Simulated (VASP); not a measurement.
# SiGe in VASP: a series of runs

Runs on SiGe. Level: PBE+D3(BJ). Tasks: single point.

Everything below comes from runs of VASP 6.6.1. Logs are shortened: lines on timing, memory, paths and dates and some standing lists are left out, and cuts for length are marked.

## Step 1: The cell of the first run

The cell holds a slab with vacuum, 4 atoms: a = 3.921 Å, b = 3.921 Å, c = 18.676 Å, α = 90.00°, β = 90.00°, γ = 120.00°.

## Step 2: Single point, PBE+D3(BJ)

INCAR

```
ALGO = Normal
DIPOL = 0.5 0.5 0.366
EDIFF = 1E-6
ENCUT = 410
GGA = PE
GGA_COMPAT = False
IDIPOL = 3
ISIF = 2
ISMEAR = 0
IVDW = 12
LASPH = True
LCHARG = False
LDIPOL = True
LREAL = False
LWAVE = False
NBANDS = 26
NELM = 120
NELMDL = -8
PREC = Accurate
SIGMA = 0.1
```

KPOINTS

```
k-points
0
Gamma
  9 9 1
```

POSCAR

```
SiGe
1.0
    3.9205605378      0.0000000000      0.0000000000
   -1.9602802689      3.3953050228      0.0000000000
    0.0000000000      0.0000000000     18.6764415326
Si Ge
2 2
Direct
    0.3333333333      0.6666666667      0.2724405909
    0.0000000000      1.0000000000      0.4913377913
    0.6666666667      0.3333333333      0.2409452567
    0.3333333333      0.6666666667      0.4598424572
```

Potentials or basis: VASP PAW PBE potentials, release 64 (Si, Ge_d).

Command:

```console
$ cat potpaw_PBE.64/Si/POTCAR potpaw_PBE.64/Ge_d/POTCAR > POTCAR
$ mpirun -np 1 vasp_std > vasp.out
```

OUTCAR:

```text
EDIFF = 1E-6
   ENCUT = 410
   GGA = PE
   ISIF = 2
   ISMEAR = 0
   IVDW = 12
   LASPH = True
   LREAL = False
   NELM = 120
   NELMDL = -8
   PREC = Accurate
 IVDW          = 12

 ion  position               nearest neighbor table
   1  0.333  0.667  0.272-   3 2.34   3 2.34   3 2.34
   2  0.000  0.000  0.491-   4 2.34   4 2.34   4 2.34
   3  0.667  0.333  0.241-   1 2.34   1 2.34   1 2.34
   4  0.333  0.667  0.460-   2 2.34   2 2.34   2 2.34

  LATTYP: Found a hexagonal cell.
 ALAT       =     3.9205605378
 C/A-ratio  =     4.7637171656

  Lattice vectors:

 A1 = (   3.9205605378,   0.0000000000,   0.0000000000)
 A2 = (  -1.9602802689,   3.3953050228,   0.0000000000)
 A3 = (   0.0000000000,   0.0000000000,  18.6764415326)

Analysis of symmetry for initial positions (statically):
=====================================================================
 Subroutine PRICEL returns:
 Original cell was already a primitive cell.

 Routine SETGRP: Setting up the symmetry group for a
 hexagonal supercell.

 Subroutine GETGRP returns: Found  6 space group operations
 (whereof  6 operations were pure point group operations)
 out of a pool of 24 trial point group operations.

The static configuration has the point symmetry C_3v.

Analysis of symmetry for dynamics (positions and initial velocities):
=====================================================================
 Subroutine PRICEL returns:
 Original cell was already a primitive cell.

 Routine SETGRP: Setting up the symmetry group for a
 hexagonal supercell.

 Subroutine GETGRP returns: Found  6 space group operations
 (whereof  6 operations were pure point group operations)
 out of a pool of 24 trial point group operations.

The dynamic configuration has the point symmetry C_3v.

 Subroutine INISYM returns: Found  6 space group operations
 (whereof  6 operations are pure point group operations),
 and found     1 'primitive' translations

----------------------------------------------------------------------------------------

                                     Primitive cell

  volume of cell :     248.6114

  direct lattice vectors                    reciprocal lattice vectors
     3.920560538  0.000000000  0.000000000     0.255065568  0.147262174  0.000000000
    -1.960280269  3.395305023  0.000000000     0.000000000  0.294524349  0.000000000
     0.000000000  0.000000000 18.676441533     0.000000000  0.000000000  0.053543390

  length of vectors
     3.920560538  3.920560538 18.676441533     0.294524349  0.294524349  0.053543390

  position of ions in fractional coordinates (direct lattice)
     0.333333333  0.666666667  0.272440591
     0.000000000  0.000000000  0.491337791
     0.666666667  0.333333333  0.240945257
     0.333333333  0.666666667  0.459842457

  ion indices of the primitive-cell ions
   primitive index   ion index
                 1           1
                 2           2
                 3           3
                 4           4

----------------------------------------------------------------------------------------

 KPOINTS: k-points

Automatic generation of k-mesh.
 Grid dimensions read from file:
 generate k-points for:    9    9    1

 Generating k-lattice:

  Cartesian coordinates                     Fractional coordinates (reciprocal lattice)
     0.028340619  0.016362464  0.000000000     0.111111111  0.000000000  0.000000000
     0.000000000  0.032724928  0.000000000     0.000000000  0.111111111  0.000000000
     0.000000000  0.000000000  0.053543390     0.000000000  0.000000000  1.000000000

  Length of vectors
     0.032724928  0.032724928  0.053543390

  Shift w.r.t. Gamma in fractional coordinates (k-lattice)
     0.000000000  0.000000000  0.000000000

 Subroutine IBZKPT returns following result:
 ===========================================

 Found     12 irreducible k-points:

 Following reciprocal coordinates:
            Coordinates               Weight
  0.000000  0.000000  0.000000      1.000000
  0.111111 -0.000000  0.000000      6.000000
  0.222222  0.000000  0.000000      6.000000
  0.333333  0.000000  0.000000      6.000000
  0.444444  0.000000  0.000000      6.000000
  0.111111  0.111111  0.000000      6.000000
  0.222222  0.111111  0.000000     12.000000
  0.333333  0.111111  0.000000     12.000000
  0.444444  0.111111  0.000000      6.000000
  0.222222  0.222222  0.000000      6.000000
  0.333333  0.222222  0.000000     12.000000
  0.333333  0.333333  0.000000      2.000000
   k-points           NKPTS =     12   k-points in BZ     NKDIM =     12   number of bands    NBANDS=     26
   number of dos      NEDOS =    301   number of ions     NIONS =      4
   total plane-waves  NPLWV =  98784
   dimension x,y,z NGX =    28 NGY =   28 NGZ =  126
   dimension x,y,z NGXF=    56 NGYF=   56 NGZF=  252
   ions per type =               2   2
   NGX,Y,Z   is equivalent  to a cutoff of  11.87, 11.87, 11.22 a.u.
   NGXF,Y,Z  is equivalent  to a cutoff of  23.75, 23.75, 22.43 a.u.
 SYSTEM =  unknown system
   PREC   = accura    normal or accurate (medium, high low for compatibility)
   ISTART =      0    job   : 0-new  1-cont  2-samecut
   ICHARG =      2    charge: 1-file 2-atom 10-const
   ISPIN  =      1    spin polarized calculation?
   LNONCOLLINEAR =      F non collinear calculations
   LSORBIT =      F    spin-orbit coupling
   LASPH  =      T    aspherical Exc in radial PAW
   ENCUT  =  410.0 eV  30.13 Ry    5.49 a.u.   6.47  6.47 30.83*2*pi/ulx,y,z
   NELM   =    120;   NELMIN=  2; NELMDL= -8     # of ELM steps
   EDIFF  = 0.1E-05   stopping-criterion for ELM
   LREAL  =      F    real-space projection
   EDIFFG = 0.1E-04   stopping-criterion for IOM
   NSW    =      0    number of steps for IOM
   IBRION =     -1    ionic relax: 0-MD 1-quasi-New 2-CG
   NFREE  =      0    steps in history (QN), initial steepest desc. (CG)
   ISIF   =      2    stress and relaxation
   ISYM   =      2    0-nonsym 1-usesym 2-fastsym
   POTIM  = 0.5000    time-step for ionic-motion
   TEBEG  =    0.0;   TEEND  =   0.0 temperature during run
   PSTRESS=    0.0 pullay stress
   NELECT =      36.0000    total number of electrons
   NUPDOWN=      -1.0000    fix difference up-down
   EMIN   =  10.00;   EMAX   =-10.00  energy-range for DOS
   EFERMI =   0.00;   METHOD = LEGACY
   ISMEAR =     0;   SIGMA  =   0.10  broadening in eV -4-tet -1-fermi 0-gaus
   EFERMI_NEDOS =   21; number of points for ismear=-14 and -15
   IALGO  =     38    algorithm
   IMIX   =      4    mixing-type and parameters
     AMIX     =   0.40;   BMIX     =  1.00
     AMIX_MAG =   1.60;   BMIX_MAG =  1.00
  volume/ion in A,a.u.               =      62.15       419.43
  Fermi-wavevector in a.u.,A,eV,Ry     =   0.859677  1.624554 10.055311  0.739045
  Thomas-Fermi vector in A             =   1.977068
   LORBIT       =      0    0 simple, 1 ext, 2 COOP (PROOUT), +10 PAW based schemes
   GGA     = PE    functional components
   LHFCALC =     F    Hartree Fock is set to
   AEXX    =    0.0000 exact exchange contribution
   IVDW    =    12    specifies the selected vdW correction
   LEPSILON=     F    determine dielectric tensor
   LRPA    =     F    only Hartree local field effects (RPA)
 non-spin polarized calculation
 Gauss-broadening in eV      SIGMA  =   0.10
  energy-cutoff  :      410.00
  volume of cell :      248.61
 maximum number of plane-waves:      4741
 NGX is ok and might be reduce to    28
   NGX = 13   NGY = 13   NGZ = 61

 dipolmoment           0.000000      0.000000     -0.017320 electrons x Angstroem

 number of electron      35.9999995 magnetization

 dipolmoment           0.000000      0.000000      0.007429 electrons x Angstroem

 Free energy of the ion-electron system (eV)
  ---------------------------------------------------
  ext. energy  EPLUGINS =         0.00000000
  ---------------------------------------------------
  free energy    TOTEN  =       -17.70946843 eV

  energy without entropy =      -17.70670153  energy(sigma->0) =      -17.70808498

 E-fermi :  -1.2003     XC(G=0):  -4.2703

 val. band max:       -1.2087531215   @ k =   0.3333   0.3333   0.0000
 cond. band min:      -1.1918822320   @ k =   0.3333   0.3333   0.0000
 fundamental gap:      0.0168708894
 Fermi energy:        -1.2003148706

 k-point     1 :       0.0000    0.0000    0.0000
  band No.  band energies     occupation
      1     -25.6154      2.00000
      2     -25.5822      2.00000
      3     -25.5822      2.00000
      4     -25.5455      2.00000
      5     -25.5348      2.00000
      6     -25.5348      2.00000
[... 18 lines left out ...]
     25       2.3599      0.00000
     26       2.5565      0.00000

 k-point     2 :       0.1111   -0.0000    0.0000
  band No.  band energies     occupation
      1     -25.6146      2.00000
      2     -25.5827      2.00000
      3     -25.5822      2.00000
      4     -25.5447      2.00000
      5     -25.5349      2.00000
      6     -25.5337      2.00000
[... 18 lines left out ...]
     25       2.8058      0.00000
     26       2.9053      0.00000

 k-point     3 :       0.2222    0.0000    0.0000
  band No.  band energies     occupation
      1     -25.6127      2.00000
      2     -25.5838      2.00000
      3     -25.5823      2.00000
      4     -25.5429      2.00000
      5     -25.5353      2.00000
      6     -25.5309      2.00000
[... 224 lines left out ...]
 k-point    11 :       0.3333    0.2222    0.0000
  band No.  band energies     occupation
      1     -25.6083      2.00000
      2     -25.5857      2.00000
      3     -25.5832      2.00000
      4     -25.5384      2.00000
      5     -25.5334      2.00000
      6     -25.5273      2.00000
[... 18 lines left out ...]
     25       4.7521      0.00000
     26       5.3447      0.00000

 k-point    12 :       0.3333    0.3333    0.0000
  band No.  band energies     occupation
      1     -25.6079      2.00000
      2     -25.5856      2.00000
      3     -25.5836      2.00000
      4     -25.5379      2.00000
      5     -25.5321      2.00000
      6     -25.5282      2.00000
[... 18 lines left out ...]
     25       5.2612      0.00000
     26       5.3652      0.00000

------------------------ aborting loop because EDIFF is reached ----------------------------------------

 vacuum level on the upper side and lower side of the slab       (xc-potential included)        -0.102        -0.182

 Edisp (eV)   -0.94236

 E8    (eV) :    -0.4179

  FORCE on cell =-STRESS in cart. coord.  units (eV):
  Direction    XX          YY          ZZ          XY          YZ          ZX
  --------------------------------------------------------------------------------------
  -------------------------------------------------------------------------------------
  Total      -0.10558    -0.10558    -1.57453     0.00000     0.00000     0.00000
  in kB      -0.68044    -0.68044   -10.14705     0.00000     0.00000     0.00000
  external pressure =       -3.84 kB  Pullay stress =        0.00 kB

 VOLUME and BASIS-vectors are now :
 -----------------------------------------------------------------------------
  energy-cutoff  :      410.00
  volume of cell :      248.61
      direct lattice vectors                 reciprocal lattice vectors
     3.920560538  0.000000000  0.000000000     0.255065568  0.147262174  0.000000000
    -1.960280269  3.395305023  0.000000000     0.000000000  0.294524349  0.000000000
     0.000000000  0.000000000 18.676441533     0.000000000  0.000000000  0.053543390

 POSITION                                       TOTAL-FORCE (eV/Angst)
 -----------------------------------------------------------------------------------
     -0.00000      2.26354      5.08822         0.000000      0.000000      0.441198
      0.00000      0.00000      9.17644         0.000000      0.000000      0.008064
      1.96028      1.13177      4.50000         0.000000     -0.000000     -0.022445
     -0.00000      2.26354      8.58822        -0.000000      0.000000     -0.426817
 -----------------------------------------------------------------------------------
    total drift:                               -0.000002      0.000000      0.002323

  FREE ENERGIE OF THE ION-ELECTRON SYSTEM (eV)
  ---------------------------------------------------
  free  energy   TOTEN  =       -18.6518238048 eV

  energy  without entropy=      -18.6490569035  energy(sigma->0) =      -18.65044035

 vacuum level on the upper side and lower side of the slab         3.335         3.257
```

It took 1.7 min on 1 thread of Intel Xeon Platinum 8488C (Sapphire Rapids), shared host; peak memory 0.32 GiB.

Results:

```
Free energy                : -18.6518 eV
Largest force              : 0.441 eV/Å
Band gap on the k mesh     : 0.02 eV
Dispersion energy per atom : -0.236 eV
```

Forces on the atoms (eV/Å):
```
Si   0.000  0.000  0.441
Si   0.000  0.000  0.008
Ge   0.000  0.000 -0.022
Ge   0.000  0.000 -0.427
```

## Step 3: Single point, PBE+D3(BJ)

INCAR

```
PREC = Accurate
ENCUT = 410
EDIFF = 1E-6
ISMEAR = 0
SIGMA = 0.1
LREAL = False
LASPH = True
NELM = 120
ALGO = Normal
ISIF = 2
LWAVE = False
LCHARG = False
LDIPOL = True
IDIPOL = 3
DIPOL = 0.5 0.5 0.380
GGA = PE
IVDW = 12
NBANDS = 26
GGA_COMPAT = False
NELMDL = -8
```

KPOINTS

```
regular mesh
0
Gamma
  9 9 1
```

POSCAR

```
SiGe
1.0
    3.9205605378      0.0000000000      0.0000000000
   -1.9602802689      3.3953050228      0.0000000000
    0.0000000000      0.0000000000     18.6764415326
Si Ge
2 2
Direct
    0.3333333333      0.6666666667      0.2724405909
    0.0000000000      1.0000000000      0.5191803543
    0.6666666667      0.3333333333      0.2409452567
    0.3333333333      0.6666666667      0.4876850202
```

Potentials or basis: VASP PAW PBE potentials, release 64 (Si, Ge_d).

Command:

```console
$ cat potpaw_PBE.64/Si/POTCAR potpaw_PBE.64/Ge_d/POTCAR > POTCAR
$ mpirun -np 1 vasp_std > vasp.out
```

It took 82 s on 1 thread of Intel Xeon Platinum 8488C (Sapphire Rapids), shared host; peak memory 0.32 GiB.

Results (log left out):

* Free energy: -18.4776 eV
* Largest force: 0.222 eV/Å
* Band gap on the k mesh: 0.02 eV
* Dispersion energy per atom: -0.217 eV

Forces in eV/Å, atoms in the order of the input:
```
Si   0.000  0.000  0.222
Si   0.000  0.000 -0.039
Ge   0.000  0.000  0.035
Ge   0.000  0.000 -0.217
```

Levels at points of the mesh, in eV from the valence-band top:
```tsv
k point	band 14	band 15	band 16	band 17	band 18	band 19	band 20	band 21	band 22	band 23
(0.00, 0.00, 0.00)	-2.89	-0.80	-0.80	-0.76	-0.76	1.27	1.32	2.07	3.42	3.53
```
